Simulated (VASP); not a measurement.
# BN (P6_3/mmc) in VASP: further runs

Runs on BN. Level: PBE+D3(BJ). Tasks: single point.

Everything below comes from runs of VASP 6.6.1. Logs are shortened: lines on timing, memory, paths and dates and some standing lists are left out, and cuts for length are marked.

## 1. The cell of the first run

Symmetry: P6_3/mmc, No. 194, hexagonal system. The conventional cell has a = 2.434 Å, b = 2.434 Å, c = 6.465 Å, α = 90.00°, β = 90.00°, γ = 120.00°. B (site symmetry -6m2) has 3 N at 1.41 Å within 1.9 Å. N (site symmetry -6m2) has 3 B at 1.41 Å within 1.9 Å.

## 2. Single point, PBE+D3(BJ)

Contents of INCAR:

```
SYSTEM = BN
ALGO = Normal ; EDIFF = 1E-6
ENCUT = 600 ; GGA = PE
GGA_COMPAT = .False. ; ISIF = 2
ISMEAR = 0 ; IVDW = 12
LASPH = .True. ; LCHARG = .False.
LREAL = .False. ; LWAVE = .False.
NBANDS = 16 ; NELM = 120
PREC = Accurate ; SIGMA = 0.01
```

Contents of KPOINTS:

```
k-points
0
Gamma
  12 12 4
  0 0 0
```

Contents of POSCAR:

```
BN
1.0
    2.4341540987      0.0000000000      0.0000000000
   -1.2170770494      2.1080389893      0.0000000000
    0.0000000000      0.0000000000      6.4654782378
B N
2 2
Direct
    0.3333333333      0.6666666667      0.2500000000
    0.6666666667      0.3333333333      0.7500000000
    0.3333333333      0.6666666667      0.7500000000
    0.6666666667      0.3333333333      0.2500000000
```

Potentials or basis: VASP PAW PBE potentials, release 64 (B, N).

Command:

```console
cat potpaw_PBE.64/B/POTCAR potpaw_PBE.64/N/POTCAR > POTCAR
mpirun -np 1 vasp_std > vasp.out
```

OUTCAR:

```text
SYSTEM = BN
   EDIFF = 1E-6
   ENCUT = 600
   GGA = PE
   ISIF = 2
   ISMEAR = 0
   IVDW = 12
   LASPH = .True.
   LREAL = .False.
   NELM = 120
   PREC = Accurate
 IVDW          = 12

 ion  position               nearest neighbor table
   1  0.333  0.667  0.250-   4 1.41   4 1.41   4 1.41
   2  0.667  0.333  0.750-   3 1.41   3 1.41   3 1.41
   3  0.333  0.667  0.750-   2 1.41   2 1.41   2 1.41
   4  0.667  0.333  0.250-   1 1.41   1 1.41   1 1.41

  LATTYP: Found a hexagonal cell.
 ALAT       =     2.4341540987
 C/A-ratio  =     2.6561499296

  Lattice vectors:

 A1 = (   2.4341540987,   0.0000000000,   0.0000000000)
 A2 = (  -1.2170770494,   2.1080389893,   0.0000000000)
 A3 = (   0.0000000000,   0.0000000000,   6.4654782378)

Analysis of symmetry for initial positions (statically):
=====================================================================
 Subroutine PRICEL returns:
 Original cell was already a primitive cell.

 Routine SETGRP: Setting up the symmetry group for a
 hexagonal supercell.

 Subroutine GETGRP returns: Found 24 space group operations
 (whereof 12 operations were pure point group operations)
 out of a pool of 24 trial point group operations.

The static configuration has the point symmetry D_3d.
 The point group associated with its full space group is D_6h.

Analysis of symmetry for dynamics (positions and initial velocities):
=====================================================================
 Subroutine PRICEL returns:
 Original cell was already a primitive cell.

 Routine SETGRP: Setting up the symmetry group for a
 hexagonal supercell.

 Subroutine GETGRP returns: Found 24 space group operations
 (whereof 12 operations were pure point group operations)
 out of a pool of 24 trial point group operations.

The dynamic configuration has the point symmetry D_3d.
 The point group associated with its full space group is D_6h.

 Subroutine INISYM returns: Found 24 space group operations
 (whereof 12 operations are pure point group operations),
 and found     1 'primitive' translations

----------------------------------------------------------------------------------------

                                     Primitive cell

  volume of cell :      33.1763

  direct lattice vectors                    reciprocal lattice vectors
     2.434154099  0.000000000  0.000000000     0.410820334  0.237187264  0.000000000
    -1.217077049  2.108038989  0.000000000     0.000000000  0.474374528  0.000000000
     0.000000000  0.000000000  6.465478238     0.000000000  0.000000000  0.154667600

  length of vectors
     2.434154099  2.434153842  6.465478238     0.474374478  0.474374528  0.154667600

  position of ions in fractional coordinates (direct lattice)
     0.333333333  0.666666667  0.250000000
     0.666666667  0.333333333  0.750000000
     0.333333333  0.666666667  0.750000000
     0.666666667  0.333333333  0.250000000

  ion indices of the primitive-cell ions
   primitive index   ion index
                 1           1
                 2           2
                 3           3
                 4           4

----------------------------------------------------------------------------------------

 KPOINTS: k-points

Automatic generation of k-mesh.
 Grid dimensions read from file:
 generate k-points for:   12   12    4

 Generating k-lattice:

  Cartesian coordinates                     Fractional coordinates (reciprocal lattice)
     0.034235028  0.019765605  0.000000000     0.083333333  0.000000000  0.000000000
     0.000000000  0.039531211  0.000000000     0.000000000  0.083333333  0.000000000
     0.000000000  0.000000000  0.038666900     0.000000000  0.000000000  0.250000000

  Length of vectors
     0.039531206  0.039531211  0.038666900

  Shift w.r.t. Gamma in fractional coordinates (k-lattice)
     0.000000000  0.000000000  0.000000000

 Subroutine IBZKPT returns following result:
 ===========================================

 Found     57 irreducible k-points:

 Following reciprocal coordinates:
            Coordinates               Weight
  0.000000  0.000000  0.000000      1.000000
  0.083333  0.000000  0.000000      6.000000
  0.166667  0.000000  0.000000      6.000000
  0.250000  0.000000  0.000000      6.000000
  0.333333  0.000000  0.000000      6.000000
  0.416667  0.000000  0.000000      6.000000
[... 16 lines left out ...]
  0.250000  0.000000  0.250000     12.000000
  0.333333  0.000000  0.250000     12.000000
 [... further k-points ...]
   k-points           NKPTS =     57   k-points in BZ     NKDIM =     57   number of bands    NBANDS=     16
   number of dos      NEDOS =    301   number of ions     NIONS =      4
   total plane-waves  NPLWV =  21600
   dimension x,y,z NGX =    20 NGY =   20 NGZ =   54
   dimension x,y,z NGXF=    40 NGYF=   40 NGZF=  108
   ions per type =               2   2
   NGX,Y,Z   is equivalent  to a cutoff of  13.66, 13.66, 13.88 a.u.
   NGXF,Y,Z  is equivalent  to a cutoff of  27.32, 27.32, 27.77 a.u.
 SYSTEM =  BN
   PREC   = accura    normal or accurate (medium, high low for compatibility)
   ISTART =      0    job   : 0-new  1-cont  2-samecut
   ICHARG =      2    charge: 1-file 2-atom 10-const
   ISPIN  =      1    spin polarized calculation?
   LNONCOLLINEAR =      F non collinear calculations
   LSORBIT =      F    spin-orbit coupling
   LASPH  =      T    aspherical Exc in radial PAW
   ENCUT  =  600.0 eV  44.10 Ry    6.64 a.u.   4.86  4.86 12.91*2*pi/ulx,y,z
   NELM   =    120;   NELMIN=  2; NELMDL= -5     # of ELM steps
   EDIFF  = 0.1E-05   stopping-criterion for ELM
   LREAL  =      F    real-space projection
   EDIFFG = 0.1E-04   stopping-criterion for IOM
   NSW    =      0    number of steps for IOM
   IBRION =     -1    ionic relax: 0-MD 1-quasi-New 2-CG
   NFREE  =      0    steps in history (QN), initial steepest desc. (CG)
   ISIF   =      2    stress and relaxation
   ISYM   =      2    0-nonsym 1-usesym 2-fastsym
   POTIM  = 0.5000    time-step for ionic-motion
   TEBEG  =    0.0;   TEEND  =   0.0 temperature during run
   PSTRESS=    0.0 pullay stress
   NELECT =      16.0000    total number of electrons
   NUPDOWN=      -1.0000    fix difference up-down
   EMIN   =  10.00;   EMAX   =-10.00  energy-range for DOS
   EFERMI =   0.00;   METHOD = LEGACY
   ISMEAR =     0;   SIGMA  =   0.01  broadening in eV -4-tet -1-fermi 0-gaus
   EFERMI_NEDOS =   21; number of points for ismear=-14 and -15
   IALGO  =     38    algorithm
   IMIX   =      4    mixing-type and parameters
     AMIX     =   0.40;   BMIX     =  1.00
     AMIX_MAG =   1.60;   BMIX_MAG =  1.00
  volume/ion in A,a.u.               =       8.29        55.97
  Fermi-wavevector in a.u.,A,eV,Ry     =   1.283825  2.426077 22.425200  1.648206
  Thomas-Fermi vector in A             =   2.416055
   LORBIT       =      0    0 simple, 1 ext, 2 COOP (PROOUT), +10 PAW based schemes
   GGA     = PE    functional components
   LHFCALC =     F    Hartree Fock is set to
   AEXX    =    0.0000 exact exchange contribution
   IVDW    =    12    specifies the selected vdW correction
   LEPSILON=     F    determine dielectric tensor
   LRPA    =     F    only Hartree local field effects (RPA)
 non-spin polarized calculation
 Gauss-broadening in eV      SIGMA  =   0.01
  energy-cutoff  :      600.00
  volume of cell :       33.18
 maximum number of plane-waves:      1127
 NGX is ok and might be reduce to    20

 number of electron      15.9999999 magnetization

 Free energy of the ion-electron system (eV)
  ---------------------------------------------------
  ext. energy  EPLUGINS =         0.00000000
  ---------------------------------------------------
  free energy    TOTEN  =       -34.88400638 eV

  energy without entropy =      -34.88400638  energy(sigma->0) =      -34.88400638

 E-fermi :   2.9137     XC(G=0): -10.4250

 val. band max:        2.8696214984   @ k =   0.3333   0.3333   0.5000
 cond. band min:       7.2392939891   @ k =   0.5000   0.0000   0.0000
 fundamental gap:      4.3696724908
 Fermi energy:         2.9137260290

 k-point     1 :       0.0000    0.0000    0.0000
  band No.  band energies     occupation
      1     -15.4708      2.00000
      2     -15.1209      2.00000
      3      -3.8979      2.00000
      4      -1.5461      2.00000
      5       1.6478      2.00000
      6       1.6478      2.00000
[... 8 lines left out ...]
     15      16.6970      0.00000
     16      16.9588      0.00000

 k-point     2 :       0.0833    0.0000    0.0000
  band No.  band energies     occupation
      1     -15.3260      2.00000
      2     -14.9813      2.00000
      3      -3.6977      2.00000
      4      -1.3660      2.00000
      5       1.0680      2.00000
      6       1.1066      2.00000
[... 8 lines left out ...]
     15      16.3860      0.00000
     16      17.1075      0.00000

 k-point     3 :       0.1667    0.0000    0.0000
  band No.  band energies     occupation
      1     -14.8984      2.00000
      2     -14.5702      2.00000
      3      -3.1042      2.00000
      4      -0.8363      2.00000
      5      -0.4123      2.00000
      6      -0.3642      2.00000
[... 8 lines left out ...]
     15      17.6635      0.00000
     16      18.1453      0.00000

 k-point     4 :       0.2500    0.0000    0.0000
  band No.  band energies     occupation
      1     -14.2140      2.00000
      2     -13.9147      2.00000
      3      -2.3075      2.00000
      4      -2.2348      2.00000
      5      -2.1427      2.00000
      6      -0.1239      2.00000
[... 8 lines left out ...]
     15      19.2809      0.00000
     16      20.0057      0.00000
[... 324 lines left out ...]
 k-point    22 :       0.1667    0.0000    0.2500
  band No.  band energies     occupation
      1     -14.8531      2.00000
      2     -14.6212      2.00000
      3      -2.8298      2.00000
      4      -1.2591      2.00000
      5      -0.3998      2.00000
      6      -0.3540      2.00000
[... 8 lines left out ...]
     15      17.5506      0.00000
     16      17.6434      0.00000

 k-point    23 :       0.2500    0.0000    0.2500
  band No.  band energies     occupation
      1     -14.1724      2.00000
      2     -13.9610      2.00000
      3      -2.3267      2.00000
      4      -2.2543      2.00000
      5      -1.8449      2.00000
      6      -0.3652      2.00000
[... 8 lines left out ...]
     15      20.0230      0.00000
     16      20.1159      0.00000

 k-point    24 :       0.3333    0.0000    0.2500
  band No.  band energies     occupation
      1     -13.3028      2.00000
      2     -13.1243      2.00000
      3      -4.2004      2.00000
      4      -4.1320      2.00000
      5      -0.7936      2.00000
      6      -0.7449      2.00000
[... 8 lines left out ...]
     15      20.7021      0.00000
     16      22.7945      0.00000

 [... further k-points ...]

------------------------ aborting loop because EDIFF is reached ----------------------------------------

 Edisp (eV)   -0.61646

 E8    (eV) :    -0.1811

  FORCE on cell =-STRESS in cart. coord.  units (eV):
  Direction    XX          YY          ZZ          XY          YZ          ZX
  --------------------------------------------------------------------------------------
  -------------------------------------------------------------------------------------
  Total       7.62048     7.62048     0.08780    -0.00000     0.00000    -0.00000
  in kB     368.01515   368.01505     4.24008    -0.00000     0.00000    -0.00000
  external pressure =      246.76 kB  Pullay stress =        0.00 kB

 VOLUME and BASIS-vectors are now :
 -----------------------------------------------------------------------------
  energy-cutoff  :      600.00
  volume of cell :       33.18
      direct lattice vectors                 reciprocal lattice vectors
     2.434154099  0.000000000  0.000000000     0.410820334  0.237187264  0.000000000
    -1.217077049  2.108038989  0.000000000     0.000000000  0.474374528  0.000000000
     0.000000000  0.000000000  6.465478238     0.000000000  0.000000000  0.154667600

 POSITION                                       TOTAL-FORCE (eV/Angst)
 -----------------------------------------------------------------------------------
     -0.00000      1.40536      1.61637         0.000000      0.000000      0.000000
      1.21708      0.70268      4.84911        -0.000000     -0.000000      0.000000
     -0.00000      1.40536      4.84911        -0.000000      0.000000      0.000000
      1.21708      0.70268      1.61637         0.000000     -0.000000     -0.000000
 -----------------------------------------------------------------------------------
    total drift:                               -0.000000      0.000000      0.000000

  FREE ENERGIE OF THE ION-ELECTRON SYSTEM (eV)
  ---------------------------------------------------
  free  energy   TOTEN  =       -35.5004659589 eV

  energy  without entropy=      -35.5004659589  energy(sigma->0) =      -35.50046596
```

It took 30 s on 1 thread of Intel Xeon 8481C, shared host; peak memory 0.18 GiB.

Results:

```
Free energy                : -35.5005 eV
Pressure                   : 24.7 GPa
Band gap on the k mesh     : 4.37 eV (least direct gap 4.83 eV)
Dispersion energy per atom : -0.154 eV
```

Stress tensor (GPa, compression positive):
```
36.80  0.00  0.00
 0.00 36.80  0.00
 0.00  0.00  0.42
```

Levels at points of the mesh, in eV from the valence-band top:
| k point | band 6 | band 7 | band 8 | band 9 | band 10 | band 11 |
| --- | --- | --- | --- | --- | --- | --- |
| (0.00, 0.00, 0.00) | -1.22 | -1.18 | -1.18 | 5.42 | 10.94 | 12.26 |
| (0.50, 0.00, 0.00) | -4.20 | -1.59 | -0.46 | 4.37 | 5.94 | 10.33 |
| (0.00, 0.00, 0.50) | -1.20 | -1.20 | -1.20 | 8.03 | 8.03 | 12.33 |
| (0.50, 0.00, 0.50) | -4.24 | -1.00 | -1.00 | 4.89 | 4.89 | 10.83 |

Caveat: the stress differs along the axes, from 0 to 37 GPa.

## 3. Single point, PBE+D3(BJ)

This run uses another cell than the first one, of 8.97 Å³/atom.

Contents of INCAR:

```
PREC = Accurate
ENCUT = 600
EDIFF = 1E-6
ISMEAR = 0
SIGMA = 0.01
LREAL = F
LASPH = T
NELM = 120
ALGO = Normal
ISIF = 2
LWAVE = F
LCHARG = T
GGA = PE
IVDW = 12
LELF = T
LVHAR = T
NBANDS = 16
GGA_COMPAT = F
```

Contents of KPOINTS:

```
Automatic mesh
0
Gamma
  12 12 4
```

Contents of POSCAR:

```
BN
1.0
    2.4982400000      0.0000000000      0.0000000000
   -1.2491200000      2.1635390000      0.0000000000
    0.0000000000      0.0000000000      6.6357000000
B N
2 2
Direct
    0.3333333333      0.6666666667      0.2500000000
    0.6666666667      0.3333333333      0.7500000000
    0.3333333333      0.6666666667      0.7500000000
    0.6666666667      0.3333333333      0.2500000000
```

Potentials or basis: VASP PAW PBE potentials, release 64 (B, N).

Command:

```console
cat potpaw_PBE.64/B/POTCAR potpaw_PBE.64/N/POTCAR > POTCAR
mpirun -np 1 vasp_std > vasp.out
```

Run time: 33 s. Hardware: 1 thread of Intel Xeon 8481C, shared host; peak memory 0.18 GiB.

It converged, with:

```
Free energy                : -35.7211 eV
Pressure                   : 2.3 GPa
Band gap on the k mesh     : 4.29 eV (least direct gap 4.66 eV)
Dispersion energy per atom : -0.142 eV
```

Stress tensor (GPa, compression positive):
```
 3.56  0.00  0.00
 0.00  3.56  0.00
 0.00  0.00 -0.34
```

Levels at points of the mesh, in eV from the valence-band top:
```tsv
k point	band 4	band 5	band 6	band 7	band 8	band 9	band 10	band 11	band 12	band 13
(0.00, 0.00, 0.00)	-4.12	-1.32	-1.32	-1.29	-1.29	5.27	10.35	11.61	11.61	11.73
(0.50, 0.00, 0.00)	-8.87	-4.15	-4.09	-1.45	-0.43	4.29	5.66	9.60	10.03	12.75
(0.00, 0.00, 0.50)	-5.31	-1.30	-1.30	-1.30	-1.30	7.64	7.64	11.67	11.67	11.67
(0.50, 0.00, 0.50)	-8.90	-4.12	-4.12	-0.92	-0.92	4.75	4.75	9.99	9.99	13.64
```

A k mesh can miss the band edges. PBE gaps usually lie below the measured ones, often by a third to a half.
